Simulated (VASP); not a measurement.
# Au (Cmcm) in VASP: a series of runs

Au is run at these levels: PBEsol; tasks: single point.

All numbers are computed with VASP 6.6.1; they aren't measurements. Logs are shortened: lines on timing, memory, paths and dates and some standing lists are left out, and cuts for length are marked.

## (1) The cell of the first run

The structure is orthorhombic, space group Cmcm (No. 63). The conventional cell has a = 2.936 Å, b = 5.316 Å, c = 5.285 Å, α = 90.00°, β = 90.00°, γ = 90.00°. Within 3.9 Å of Au (site symmetry m2m) lie 12 Au at 2.94 to 3.17 Å.

## (2) Single point, PBEsol (strain +0.040 along x and y, +0.080 along z)

INCAR

```
PREC = Accurate
ENCUT = 520
EDIFF = 1E-7
ISMEAR = 0
SIGMA = 0.15
LREAL = False
LASPH = True
NELM = 80
ALGO = Fast
ISIF = 2
LWAVE = False
LCHARG = False
GGA = PS
NBANDS = 18
```

KPOINTS

```
regular mesh
0
Gamma
  20 20 10
```

POSCAR

```
Au
1.0
    1.4677623636     -2.6581703460      0.0000000000
    1.4677623636      2.6581703460      0.0000000000
    0.0000000000      0.0000000000      5.2846231788
Au
2
Direct
    0.6653279700      0.3346720300      0.2500000000
    0.3346720300      0.6653279700      0.7500000000
```

Potentials or basis: VASP PAW PBE potentials, release 64 (Au).

The run is started by

```
cat potpaw_PBE.64/Au/POTCAR > POTCAR
mpirun -np 1 vasp_std > vasp.out
```

OUTCAR:

```text
PREC = Accurate
   ENCUT = 520
   EDIFF = 1E-7
   ISMEAR = 0
   LREAL = False
   LASPH = True
   NELM = 80
   ISIF = 2
   GGA = PS

 ion  position               nearest neighbor table
   1  0.665  0.335  0.250-   2 3.15   2 3.15   2 3.15   2 3.15   2 3.17   2 3.17
   2  0.335  0.665  0.750-   1 3.15   1 3.15   1 3.15   1 3.15   1 3.17   1 3.17

  LATTYP: Found a base centered orthorhombic cell.
 ALAT       =     2.9355247272
 B/A-ratio  =     1.8110359088
 C/A-ratio  =     1.8002311920

  Lattice vectors:

 A1 = (   1.4677623636,  -2.6581703460,   0.0000000000)
 A2 = (   1.4677623636,   2.6581703460,   0.0000000000)
 A3 = (   0.0000000000,   0.0000000000,   5.2846231788)

Analysis of symmetry for initial positions (statically):
=====================================================================
 Subroutine PRICEL returns:
 Original cell was already a primitive cell.

 Routine SETGRP: Setting up the symmetry group for a
 base centered orthorhombic supercell.

 Subroutine GETGRP returns: Found  8 space group operations
 (whereof  4 operations were pure point group operations)
 out of a pool of  8 trial point group operations.

The static configuration has the point symmetry C_2h.
 The point group associated with its full space group is D_2h.

Analysis of symmetry for dynamics (positions and initial velocities):
=====================================================================
 Subroutine PRICEL returns:
 Original cell was already a primitive cell.

 Routine SETGRP: Setting up the symmetry group for a
 base centered orthorhombic supercell.

 Subroutine GETGRP returns: Found  8 space group operations
 (whereof  4 operations were pure point group operations)
 out of a pool of  8 trial point group operations.

The dynamic configuration has the point symmetry C_2h.
 The point group associated with its full space group is D_2h.

 Subroutine INISYM returns: Found  8 space group operations
 (whereof  4 operations are pure point group operations),
 and found     1 'primitive' translations

----------------------------------------------------------------------------------------

                                     Primitive cell

  volume of cell :      41.2366

  direct lattice vectors                    reciprocal lattice vectors
     1.467762364 -2.658170346  0.000000000     0.340654599 -0.188099307  0.000000000
     1.467762364  2.658170346  0.000000000     0.340654599  0.188099307  0.000000000
     0.000000000  0.000000000  5.284623179     0.000000000  0.000000000  0.189228251

  length of vectors
[... 83 lines left out ...]
   LREAL  =      F    real-space projection
   EDIFFG = 0.1E-05   stopping-criterion for IOM
   NSW    =      0    number of steps for IOM
   IBRION =     -1    ionic relax: 0-MD 1-quasi-New 2-CG
   NFREE  =      0    steps in history (QN), initial steepest desc. (CG)
   ISIF   =      2    stress and relaxation
   ISYM   =      2    0-nonsym 1-usesym 2-fastsym
   POTIM  = 0.5000    time-step for ionic-motion
   TEBEG  =    0.0;   TEEND  =   0.0 temperature during run
   PSTRESS=    0.0 pullay stress
   NELECT =      22.0000    total number of electrons
   NUPDOWN=      -1.0000    fix difference up-down
   EMIN   =  10.00;   EMAX   =-10.00  energy-range for DOS
   EFERMI =   0.00;   METHOD = LEGACY
   ISMEAR =     0;   SIGMA  =   0.15  broadening in eV -4-tet -1-fermi 0-gaus
   EFERMI_NEDOS =   21; number of points for ismear=-14 and -15
   IALGO  =     68    algorithm
   IMIX   =      4    mixing-type and parameters
     AMIX     =   0.40;   BMIX     =  1.00
     AMIX_MAG =   1.60;   BMIX_MAG =  1.00
  volume/ion in A,a.u.               =      20.62       139.14
  Fermi-wavevector in a.u.,A,eV,Ry     =   1.327766  2.509114 23.986560  1.762962
  Thomas-Fermi vector in A             =   2.457054
   LORBIT       =      0    0 simple, 1 ext, 2 COOP (PROOUT), +10 PAW based schemes
   GGA     = PS    functional components
   LHFCALC =     F    Hartree Fock is set to
   AEXX    =    0.0000 exact exchange contribution
   IVDW    =     0    specifies the selected vdW correction
   LEPSILON=     F    determine dielectric tensor
   LRPA    =     F    only Hartree local field effects (RPA)
 non-spin polarized calculation
 RMM-DIIS sequential band-by-band and
 Gauss-broadening in eV      SIGMA  =   0.15
  energy-cutoff  :      520.00
  volume of cell :       41.24
 maximum number of plane-waves:      1136
   NGX = 11   NGY = 11   NGZ = 19

 number of electron      22.0000002 magnetization

 Free energy of the ion-electron system (eV)
  ---------------------------------------------------
  ext. energy  EPLUGINS =         0.00000000
  ---------------------------------------------------
  free energy    TOTEN  =        -7.31360760 eV

  energy without entropy =       -7.30628893  energy(sigma->0) =       -7.30994826

 E-fermi :   6.3756     XC(G=0): -11.7756

 val. band max:        6.3662879448   @ k =   0.5000   0.1000   0.1000
 cond. band min:       6.3774717387   @ k =  -0.4000   0.4000   0.4000
 fundamental gap:      0.0111837939
 Fermi energy:         6.3756023708

 k-point     1 :       0.0000    0.0000    0.0000
  band No.  band energies     occupation
      1      -1.6648      2.00000
      2       0.3848      2.00000
      3       2.2932      2.00000
      4       2.4526      2.00000
      5       2.6656      2.00000
      6       2.9256      2.00000
[... 481 lines left out ...]
      5       2.8064      2.00000
      6       2.9691      2.00000
[... 10 lines left out ...]
     17      19.4886      0.00000
     18      21.5927      0.00000

 [... further k-points ...]

------------------------ aborting loop because EDIFF is reached ----------------------------------------

  FORCE on cell =-STRESS in cart. coord.  units (eV):
  Direction    XX          YY          ZZ          XY          YZ          ZX
  --------------------------------------------------------------------------------------
  -------------------------------------------------------------------------------------
  Total       -4.7092527     -4.8824262     -4.6197937      0.0000000     -0.0000000      0.0000000
  in kB     -182.9700481   -189.6984109   -179.4942708      0.0000000     -0.0000000      0.0000000
  external PRESSURE =    -184.0542433 kB  Pullay stress =       0.0000000 kB

 VOLUME and BASIS-vectors are now :
 -----------------------------------------------------------------------------
  energy-cutoff  :      520.00
  volume of cell :       41.24
      direct lattice vectors                 reciprocal lattice vectors
     1.467762364 -2.658170346  0.000000000     0.340654599 -0.188099307  0.000000000
     1.467762364  2.658170346  0.000000000     0.340654599  0.188099307  0.000000000
     0.000000000  0.000000000  5.284623179     0.000000000  0.000000000  0.189228251

 POSITION                                       TOTAL-FORCE (eV/Angst)
 -----------------------------------------------------------------------------------
      1.46776     -0.87894      1.32116         0.000000     -0.016961      0.000000
      1.46776      0.87894      3.96347         0.000000      0.016961     -0.000000
 -----------------------------------------------------------------------------------
    total drift:                                0.000000      0.000000     -0.000000

  FREE ENERGIE OF THE ION-ELECTRON SYSTEM (eV)
  ---------------------------------------------------
  free  energy   TOTEN  =        -7.3136075967 eV

  energy  without entropy=       -7.3062889322  energy(sigma->0) =       -7.30994826
```

OSZICAR:

```text
N       E                     dE             d eps       ncg     rms          rms(c)
DAV:   1     0.117473079203E+03    0.11747E+03   -0.11413E+04 24008   0.116E+03
DAV:   2    -0.582445848813E+01   -0.12330E+03   -0.11693E+03 25424   0.247E+02
DAV:   3    -0.793292676934E+01   -0.21085E+01   -0.20937E+01 28010   0.321E+01
DAV:   4    -0.794272864937E+01   -0.98019E-02   -0.98002E-02 26328   0.233E+00
DAV:   5    -0.794282623267E+01   -0.97583E-04   -0.97584E-04 26428   0.252E-01    0.779E+00
RMM:   6    -0.733523059224E+01    0.60760E+00   -0.13015E+00 23991   0.822E+00    0.533E+00
RMM:   7    -0.731724775385E+01    0.17983E-01   -0.71204E-02 24789   0.206E+00    0.321E+00
RMM:   8    -0.731387306796E+01    0.33747E-02   -0.61912E-03 25080   0.603E-01    0.548E-01
RMM:   9    -0.731359691759E+01    0.27615E-03   -0.13071E-03 26137   0.261E-01    0.857E-02
RMM:  10    -0.731361346135E+01   -0.16544E-04   -0.13751E-04 26491   0.750E-02    0.762E-02
RMM:  11    -0.731360746218E+01    0.59992E-05   -0.25454E-05 26208   0.390E-02    0.180E-02
RMM:  12    -0.731360764485E+01   -0.18267E-06   -0.31407E-06 26350   0.125E-02    0.755E-03
RMM:  13    -0.731360759668E+01    0.48171E-07   -0.49154E-07 20641   0.452E-03
   1 F= -.73136076E+01 E0= -.73099483E+01  d E =-.731866E-02
```

Wall time 5.5 min (1 thread of Oxide Virtual Turin-like, shared host); peak memory 0.45 GiB.

What came out:

| Item | Value |
| --- | --- |
| Free energy | -7.3136 eV |
| Pressure | -18.4 GPa |
| Largest force | 0.017 eV/Å |
| Band gap on the k mesh | zero (bands 11 and 12 overlap by 5.61 eV) |

Forces in eV/Å, atoms in the order of the input:
```
Au   0.000 -0.017  0.000
Au   0.000  0.017  0.000
```

Caveat: the cell differs from its parent crystal (strain +0.040 along x and y, +0.080 along z); the cell stands under tension; the PAW data sets were made with another functional, which shifts forces and pressure a little; spin-orbit coupling is left out, which moves the levels of the heavy elements.

## (3) Single point, PBEsol (strain +0.080 along x and y, +0.040 along z)

INCAR

```
SYSTEM = Au
PREC = Accurate ; ENCUT = 520
EDIFF = 1E-7 ; ISMEAR = 0
SIGMA = 0.15 ; LREAL = .FALSE.
LASPH = .TRUE. ; NELM = 100
ALGO = Fast ; ISIF = 2
LWAVE = .FALSE. ; LCHARG = .FALSE.
GGA = PS ; NBANDS = 18
```

KPOINTS

```
Automatic mesh
0
G
  20 20 10
  0 0 0
```

POSCAR

```
Au
1.0
    1.5242147622     -2.7604076670      0.0000000000
    1.5242147622      2.7604076670      0.0000000000
    0.0000000000      0.0000000000      5.0888963944
Au
2
Direct
    0.6653279700      0.3346720300      0.2500000000
    0.3346720300      0.6653279700      0.7500000000
```

Potentials or basis: VASP PAW PBE potentials, release 64 (Au).

The run is started by

```
cat potpaw_PBE.64/Au/POTCAR > POTCAR
mpirun -np 1 vasp_std > vasp.out
```

It took 5 min on 1 thread of Oxide Virtual Turin-like, shared host; peak memory 0.47 GiB.

The run converged. Its results:

```yaml
Free_energy: -7.1098 eV
Pressure: -20.1 GPa
Largest_force: 0.017 eV/Å
Band_gap_on_the_k_mesh: zero (bands 11 and 12 overlap by 5.23 eV)
```

Forces on the atoms (eV/Å):
```
Au   0.000 -0.017  0.000
Au   0.000  0.017  0.000
```

Stress tensor (GPa, compression positive):
```
-20.56   0.00   0.00
  0.00 -20.31   0.00
  0.00   0.00 -19.51
```

Levels at points of the mesh, in eV from the Fermi level:
```csv
k point,band 9,band 10,band 11,band 12,band 13,band 14
"(0.00, 0.00, 0.00)",-2.88,-1.94,-1.90,-0.01,2.02,14.04
"(0.50, 0.00, 0.00)",-1.75,-1.64,0.41,1.09,5.48,6.08
"(0.50, 0.50, 0.00)",-1.70,-1.69,0.14,0.68,5.20,5.75
"(0.00, 0.00, 0.50)",-2.29,-2.29,-2.19,-2.19,9.72,9.72
"(0.50, 0.00, 0.50)",-1.68,-1.68,1.00,1.00,2.99,2.99
"(0.50, 0.50, 0.50)",-1.74,-1.74,0.67,0.67,2.56,2.56
```

Caveat: the cell differs from its parent crystal (strain +0.080 along x and y, +0.040 along z); the cell stands under tension; the PAW data sets were made with another functional, which shifts forces and pressure a little; spin-orbit coupling is left out, which moves the levels of the heavy elements.

(Part 1 of 2 ends here.)
